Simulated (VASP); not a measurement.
Runs of VASP 6.6.1 on Ti. The structure is that of space group Fm-3m (No. 225), or close to it. The cells are those of the table. This isn't the form of Ti at room conditions, which is hcp.

```csv
task,level,potentials or basis,cell,cutoff (eV),gap on the mesh (eV),pressure (GPa),relaxed volume (Å³/atom)
relaxation of cell and atoms,r2SCAN+D4,"VASP PAW PBE potentials, release 64 (Ti_sv)","relaxed from a = 2.871 Å, angles 60.0°, 1 atom",550,none,0.0,17.33
single point,LDA,"VASP PAW LDA potentials, release 64 (Ti_sv)","a = 2.831 Å, angles 60.0°, 1 atom",500,none,-0.3,-
relaxation of cell and atoms,LDA,"VASP PAW LDA potentials, release 64 (Ti_sv)","relaxed from a = 2.871 Å, angles 60.0°, 1 atom",500,none,0.0,(a)
single point,r2SCAN+D4,"VASP PAW PBE potentials, release 64 (Ti_sv)","a = 2.901 Å, angles 60.0°, 1 atom",550,none,0.5,-
relaxation of cell and atoms,BLYP+D3(BJ),"VASP PAW PBE potentials, release 64 (Ti_sv)","relaxed from a = 2.871 Å, angles 60.0°, 1 atom",500,none,-0.1,15.51
single point,BLYP+D3(BJ),"VASP PAW PBE potentials, release 64 (Ti_sv)","a = 2.801 Å, angles 60.0°, 1 atom",500,none,-0.3,-
```

Alike in all rows: no spin polarisation; k mesh 15 × 15 × 15; smearing fermi-dirac 0.05 eV.

Problem. Estimate the missing entries.

Solution. (a) 16.01.

Caveats: the PAW data sets were made with another functional, which shifts forces and pressure a little (at least some runs); the dispersion term is far too large for a dense solid, which distorts pressure and volume (at least some runs).

A gap of «none» marks levels without a gap at the run's occupations.

Wall time of the runs: LDA single point, 29 s; BLYP+D3(BJ) single point, 34 s; LDA cell relaxation, 72 s; BLYP+D3(BJ) cell relaxation, 1.8 min; r2SCAN+D4 single point, 2.5 min; r2SCAN+D4 cell relaxation, 7.1 min. They ran on one MPI rank of Intel Xeon 8259CL. Launch command: `mpirun -np 1 vasp_std > vasp.out`. Each time covers all that its run computed. The hosts were shared, so the times are rough.
